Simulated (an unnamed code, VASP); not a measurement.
Two plane-wave programs on Pb

INCAR

```
  ALGO = Normal
  EDIFF = 1E-6
  ENCUT = 520
  GGA = CA
  ISIF = 2
  ISMEAR = 0
  LASPH = True
  LCHARG = False
  LREAL = False
  LWAVE = False
  NBANDS = 13
  NELM = 100
  PREC = Accurate
  SIGMA = 1.0
```

The input KPOINTS:

```
k-points
0
Gamma
  11 11 11
```

File POSCAR:

```
Pb
1.0
    0.0000000000      2.4375492138      2.4375492138
    2.4375492138      0.0000000000      2.4375492138
    2.4375492138      2.4375492138      0.0000000000
Pb
1
Direct
    0.0000000000      0.0000000000      0.0000000000
```

Input for the unnamed code:

```yaml
crystal:
  lattice:
    - [0.0, 2.4375492138, 2.4375492138]
    - [2.4375492138, 0.0, 2.4375492138]
    - [2.4375492138, 2.4375492138, 0.0]
  atoms:
    - { symbol: Pb, position: [0.0, 0.0, 0.0] }
hamiltonian:
  xc: lda
  pseudopotentials:
    kind: paw
    paw:
      Pb: "pseudopotentials/Pb.paw"
basis:
  ecutwfc: 420
  fft_grid_basis: typed
kpoints:
  mp_grid: { grid: [11, 11, 11], shift: [0, 0, 0] }
magnetization:
  spin_polarized: false
scf:
  occupations: { method: gaussian, width: 1.0 }
  lower_state_search: "off"
output:
  stress: true
  write_density: true
  write_potential: true
  elf: true
  volumetric_format: npy
```

Alike in both runs: task single point; functional LDA; k mesh 11 × 11 × 11; occupations gaussian, width 1 eV; no spin polarisation.

```csv
,VASP,unnamed code
version,VASP 6.6.1,unnamed code
potentials or method,"VASP PAW LDA potentials, release 64 (Pb_d), cutoff 520 eV","plane waves (420 eV) with PAW, scalar-relativistic"
valence electrons in the cell,14,14
```

```csv
,VASP,unnamed code,unnamed code less VASP
pressure (GPa),0.7,0.7,-0.04
```

LDA's correlation is that of Perdew and Zunger in VASP and of Perdew and Wang (1992) in the unnamed code.

Neither program's run includes spin-orbit coupling.

How long it took:

- unnamed code: 1.4 s of wall time on 2 threads of an Arm Neoverse N1, started by `dft run input.yaml --threads 2 --pin off --max-ram 5120MiB --backend cpu --events-out ev --progress --plain --runs-dir out`.

Each time is that of a single run on a shared host, so it is rough. A run may also have computed things that aren't shown. The unnamed code was a development build.
